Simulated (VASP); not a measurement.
# MoRh (P-6m2) in VASP: relaxation of volume and atoms at fixed shape with LDA

Aim: the relaxation of volume and atoms at fixed shape of MoRh with LDA.

All numbers are computed with VASP 6.6.1; they aren't measurements. Logs are shortened: lines on timing, memory, paths and dates and some standing lists are left out, and cuts for length are marked.

**1. The cell of the first run**

The structure is hexagonal, space group P-6m2 (No. 187). The conventional cell has a = 2.795 Å, b = 2.795 Å, c = 4.437 Å, α = 90.00°, β = 90.00°, γ = 120.00°. Within 3.6 Å of Mo (site symmetry -6m2) lie 6 Rh at 2.74 Å and 6 Mo at 2.80 Å. Within 3.6 Å of Rh (site symmetry -6m2) lie 6 Mo at 2.74 Å and 6 Rh at 2.80 Å.

**2. Relaxation of volume and atoms at fixed shape, LDA**

The input, INCAR:

```
PREC = Accurate
ENCUT = 500
EDIFF = 1E-7
ISMEAR = -1
SIGMA = 0.05
LREAL = F
LASPH = T
NELM = 120
ALGO = Normal
ISIF = 8
LWAVE = F
LCHARG = F
GGA = CA
IBRION = 2
NSW = 80
EDIFFG = -0.02
GGA_COMPAT = F
NELMIN = 4
```

The input, KPOINTS:

```
regular mesh
0
Gamma
  8 8 5
```

The input, POSCAR:

```
MoRh
1.0
    2.7954327600      0.0000000000      0.0000000000
   -1.3977163800      2.4209157800      0.0000000000
    0.0000000000      0.0000000000      4.4373670000
Mo Rh
1 1
Direct
    0.0000000000      0.0000000000      0.5000000000
    0.3333333333      0.6666666667      0.0000000000
```

Potentials or basis: VASP PAW LDA potentials, release 64 (Mo_sv, Rh_pv).

On the command line:

```
$ cat potpaw_LDA.64/Mo_sv/POTCAR potpaw_LDA.64/Rh_pv/POTCAR > POTCAR
$ mpirun -np 1 vasp_std > vasp.out
```

OUTCAR:

```text
PREC = Accurate
   ENCUT = 500
   EDIFF = 1E-7
   ISMEAR = -1
   LREAL = F
   LASPH = T
   NELM = 120
   ISIF = 8
   GGA = CA
   IBRION = 2
   NSW = 80
   EDIFFG = -0.02
   NELMIN = 4

 ion  position               nearest neighbor table
   1  0.000  0.000  0.500-   2 2.74   2 2.74   2 2.74   2 2.74   2 2.74   2 2.74
   2  0.333  0.667  0.000-   1 2.74   1 2.74   1 2.74   1 2.74   1 2.74   1 2.74

  LATTYP: Found a hexagonal cell.
 ALAT       =     2.7954327600
 C/A-ratio  =     1.5873631673

  Lattice vectors:

 A1 = (   2.7954327600,   0.0000000000,   0.0000000000)
 A2 = (  -1.3977163800,   2.4209157800,   0.0000000000)
 A3 = (   0.0000000000,   0.0000000000,   4.4373670000)

Analysis of symmetry for initial positions (statically):
=====================================================================
 Subroutine PRICEL returns:
 Original cell was already a primitive cell.

 Routine SETGRP: Setting up the symmetry group for a
 hexagonal supercell.

 Subroutine GETGRP returns: Found 12 space group operations
 (whereof 12 operations were pure point group operations)
 out of a pool of 24 trial point group operations.

The static configuration has the point symmetry D_3h.

Analysis of symmetry for dynamics (positions and initial velocities):
=====================================================================
 Subroutine PRICEL returns:
 Original cell was already a primitive cell.

 Routine SETGRP: Setting up the symmetry group for a
 hexagonal supercell.

 Subroutine GETGRP returns: Found 12 space group operations
 (whereof 12 operations were pure point group operations)
 out of a pool of 24 trial point group operations.

The dynamic configuration has the point symmetry D_3h.

 Subroutine INISYM returns: Found 12 space group operations
 (whereof 12 operations are pure point group operations),
 and found     1 'primitive' translations

----------------------------------------------------------------------------------------

                                     Primitive cell

  volume of cell :      30.0299

  direct lattice vectors                    reciprocal lattice vectors
     2.795432760  0.000000000  0.000000000     0.357726365  0.206533414  0.000000000
    -1.397716380  2.420915780  0.000000000     0.000000000  0.413066827  0.000000000
     0.000000000  0.000000000  4.437367000     0.000000000  0.000000000  0.225358867

  length of vectors
     2.795432760  2.795432756  4.437367000     0.413066827  0.413066827  0.225358867

  position of ions in fractional coordinates (direct lattice)
     0.000000000  0.000000000  0.500000000
     0.333333333  0.666666667  0.000000000

  ion indices of the primitive-cell ions
   primitive index   ion index
                 1           1
                 2           2

----------------------------------------------------------------------------------------

 KPOINTS: regular mesh

Automatic generation of k-mesh.
 Grid dimensions read from file:
 generate k-points for:    8    8    5

 Generating k-lattice:

  Cartesian coordinates                     Fractional coordinates (reciprocal lattice)
     0.044715796  0.025816677  0.000000000     0.125000000  0.000000000  0.000000000
     0.000000000  0.051633353  0.000000000     0.000000000  0.125000000  0.000000000
     0.000000000  0.000000000  0.045071773     0.000000000  0.000000000  0.200000000

  Length of vectors
     0.051633353  0.051633353  0.045071773

  Shift w.r.t. Gamma in fractional coordinates (k-lattice)
     0.000000000  0.000000000  0.000000000

 Subroutine IBZKPT returns following result:
 ===========================================

 Found     30 irreducible k-points:

 Following reciprocal coordinates:
            Coordinates               Weight
  0.000000  0.000000  0.000000      1.000000
  0.125000  0.000000  0.000000      6.000000
  0.250000  0.000000  0.000000      6.000000
  0.375000  0.000000  0.000000      6.000000
  0.500000  0.000000  0.000000      3.000000
  0.125000  0.125000  0.000000      6.000000
[... 16 lines left out ...]
  0.250000  0.000000  0.400000     12.000000
  0.375000  0.000000  0.400000     12.000000
 [... further k-points ...]
   k-points           NKPTS =     30   k-points in BZ     NKDIM =     30   number of bands    NBANDS=     18
   number of dos      NEDOS =    301   number of ions     NIONS =      2
   total plane-waves  NPLWV =  12800
   dimension x,y,z NGX =    20 NGY =   20 NGZ =   32
   dimension x,y,z NGXF=    40 NGYF=   40 NGZF=   64
   ions per type =               1   1
   NGX,Y,Z   is equivalent  to a cutoff of  11.89, 11.89, 11.99 a.u.
   NGXF,Y,Z  is equivalent  to a cutoff of  23.79, 23.79, 23.98 a.u.
 SYSTEM =  unknown system
   PREC   = accura    normal or accurate (medium, high low for compatibility)
   ISTART =      0    job   : 0-new  1-cont  2-samecut
   ICHARG =      2    charge: 1-file 2-atom 10-const
   ISPIN  =      1    spin polarized calculation?
   LNONCOLLINEAR =      F non collinear calculations
   LSORBIT =      F    spin-orbit coupling
   LASPH  =      T    aspherical Exc in radial PAW
   ENCUT  =  500.0 eV  36.75 Ry    6.06 a.u.   5.10  5.10  8.09*2*pi/ulx,y,z
   NELM   =    120;   NELMIN=  4; NELMDL= -5     # of ELM steps
   EDIFF  = 0.1E-06   stopping-criterion for ELM
   LREAL  =      F    real-space projection
   EDIFFG = -.2E-01   stopping-criterion for IOM
   NSW    =     80    number of steps for IOM
   IBRION =      2    ionic relax: 0-MD 1-quasi-New 2-CG
   NFREE  =      1    steps in history (QN), initial steepest desc. (CG)
   ISIF   =      8    stress and relaxation
   ISYM   =      2    0-nonsym 1-usesym 2-fastsym
   POTIM  = 0.5000    time-step for ionic-motion
   TEBEG  =    0.0;   TEEND  =   0.0 temperature during run
   PSTRESS=    0.0 pullay stress
   NELECT =      29.0000    total number of electrons
   NUPDOWN=      -1.0000    fix difference up-down
   EMIN   =  10.00;   EMAX   =-10.00  energy-range for DOS
   EFERMI =   0.00;   METHOD = LEGACY
   ISMEAR =    -1;   SIGMA  =   0.05  broadening in eV -4-tet -1-fermi 0-gaus
   EFERMI_NEDOS =   21; number of points for ismear=-14 and -15
   IALGO  =     38    algorithm
   IMIX   =      4    mixing-type and parameters
     AMIX     =   0.40;   BMIX     =  1.00
     AMIX_MAG =   1.60;   BMIX_MAG =  1.00
  volume/ion in A,a.u.               =      15.01       101.33
  Fermi-wavevector in a.u.,A,eV,Ry     =   1.618165  3.057888 35.626283  2.618458
  Thomas-Fermi vector in A             =   2.712472
   LORBIT       =      0    0 simple, 1 ext, 2 COOP (PROOUT), +10 PAW based schemes
   GGA     = CA    functional components
   LHFCALC =     F    Hartree Fock is set to
   AEXX    =    0.0000 exact exchange contribution
   IVDW    =     0    specifies the selected vdW correction
   LEPSILON=     F    determine dielectric tensor
   LRPA    =     F    only Hartree local field effects (RPA)
 conjugate gradient relaxation of ions
 non-spin polarized calculation
  energy-cutoff  :      500.00
  volume of cell :       30.03
 maximum number of plane-waves:       772
   NGX = 11   NGY = 11   NGZ = 17

--------------------------------------- Ionic step        1  -------------------------------------------

 number of electron      28.9999988 magnetization

 Free energy of the ion-electron system (eV)
  ---------------------------------------------------
  ext. energy  EPLUGINS =         0.00000000
  ---------------------------------------------------
  free energy    TOTEN  =       -20.96288571 eV

  energy without entropy =      -20.94338761  energy(sigma->0) =      -20.95313666

------------------------ aborting loop because EDIFF is reached ----------------------------------------

  FORCE on cell =-STRESS in cart. coord.  units (eV):
  Direction    XX          YY          ZZ          XY          YZ          ZX
  --------------------------------------------------------------------------------------
  -------------------------------------------------------------------------------------
  Total       -2.9628611     -2.9628611     -3.3757919      0.0000000      0.0000000     -0.0000000
  in kB     -158.0766779   -158.0766773   -180.1076523      0.0000000      0.0000000     -0.0000000
  external PRESSURE =    -165.4203358 kB  Pullay stress =       0.0000000 kB
[... 129 lines left out ...]
  energy  without entropy=      -21.0444356545  energy(sigma->0) =      -21.05373135

--------------------------------------- Ionic step        5  -------------------------------------------

 number of electron      29.0000013 magnetization

 Free energy of the ion-electron system (eV)
  ---------------------------------------------------
  ext. energy  EPLUGINS =         0.00000000
  ---------------------------------------------------
  free energy    TOTEN  =       -21.06304777 eV

  energy without entropy =      -21.04446986  energy(sigma->0) =      -21.05375881

 E-fermi :  12.6363     XC(G=0): -14.1920

 val. band max:       12.6119920299   @ k =   0.3750   0.0000   0.0000
 cond. band min:      12.6727015783   @ k =   0.1250   0.0000   0.0000
 fundamental gap:      0.0607095484
 Fermi energy:        12.6363336983

 k-point     1 :       0.0000    0.0000    0.0000
  band No.  band energies     occupation
      1     -47.9569      2.00000
      2     -33.9537      2.00000
      3     -33.4742      2.00000
      4     -33.4742      2.00000
      5     -22.2818      2.00000
      6     -21.4591      2.00000
[... 10 lines left out ...]
     17      14.1832      0.00000
     18      15.3149      0.00000
[... 466 lines left out ...]
      2     -33.8900      2.00000
      3     -33.8803      2.00000
      4     -33.5736      2.00000
      5     -22.6179      2.00000
      6     -22.1377      2.00000
[... 10 lines left out ...]
     17      14.9420      0.00000
     18      16.2317      0.00000

 [... further k-points ...]

------------------------ aborting loop because EDIFF is reached ----------------------------------------

  FORCE on cell =-STRESS in cart. coord.  units (eV):
  Direction    XX          YY          ZZ          XY          YZ          ZX
  --------------------------------------------------------------------------------------
  -------------------------------------------------------------------------------------
  Total        0.0931030      0.0931030     -0.1339262      0.0000000      0.0000000     -0.0000000
  in kB        5.2911703      5.2911703     -7.6112086      0.0000000      0.0000000     -0.0000000
  external PRESSURE =       0.9903773 kB  Pullay stress =       0.0000000 kB
[... 17 lines left out ...]
  FREE ENERGIE OF THE ION-ELECTRON SYSTEM (eV)
  ---------------------------------------------------
  free  energy   TOTEN  =       -21.0630477678 eV

  energy  without entropy=      -21.0444698553  energy(sigma->0) =      -21.05375881

 reached required accuracy - stopping structural energy minimisation
```

It took 62 s on 1 thread of Intel Xeon 8481C, shared host; peak memory 0.14 GiB.

What came out:

| Property | Result |
| --- | --- |
| Free energy | -21.0630 eV |
| Relaxed volume | 14.10 Å³/atom |
| Relaxed cell | a = 2.737 Å, b = 2.737 Å, c = 4.345 Å, α = 90.00°, β = 90.00°, γ = 120.00° |
| Space group after relaxing (to 0.1 Å) | P-6m2 (No. 187) |
| Energy gained by relaxing | 50.1 meV/atom |
| Ionic steps | 5 |
| Pressure after relaxing | 0.1 GPa |
| Band gap on the k mesh | zero (an odd number of electrons rules out a gap without spin polarisation) |

Stress tensor (GPa, compression positive):
```
 0.53  0.00  0.00
 0.00  0.53  0.00
 0.00  0.00 -0.76
```

Step by step:
| step | energy change (eV) | largest force (eV/Å) | pressure (GPa) | volume (Å³) |
| --- | --- | --- | --- | --- |
| 1 | 0.0000 | 0.0000 | -16.54 | 30.03 |
| 2 | 0.7980 | 0.0000 | 76.06 | 23.78 |
| 3 | -0.0997 | 0.0000 | -1.29 | 28.32 |
| 4 | -0.1001 | 0.0000 | -0.29 | 28.23 |
| 5 | -0.1002 | 0.0000 | 0.10 | 28.19 |

Final structure:
```
Mo Rh
1.0
     2.73719    0.00000    0.00000
    -1.36860    2.37048    0.00000
     0.00000    0.00000    4.34492
Mo Rh
1 1
Direct
  0.00000 0.00000 0.50000
  0.33333 0.66667 0.00000
```

Levels at points of the mesh, in eV from the Fermi level:
| k point | band 12 | band 13 | band 14 | band 15 | band 16 | band 17 | band 18 |
| --- | --- | --- | --- | --- | --- | --- | --- |
| (0.00, 0.00, 0.00) | -1.96 | -1.47 | -1.47 | -0.60 | -0.60 | 1.55 | 2.68 |
| (0.50, 0.00, 0.00) | -1.65 | -1.58 | -0.83 | 0.58 | 3.04 | 4.30 | 4.54 |

The gap in the log of VASP goes by the Fermi energy; the results here count the filled bands.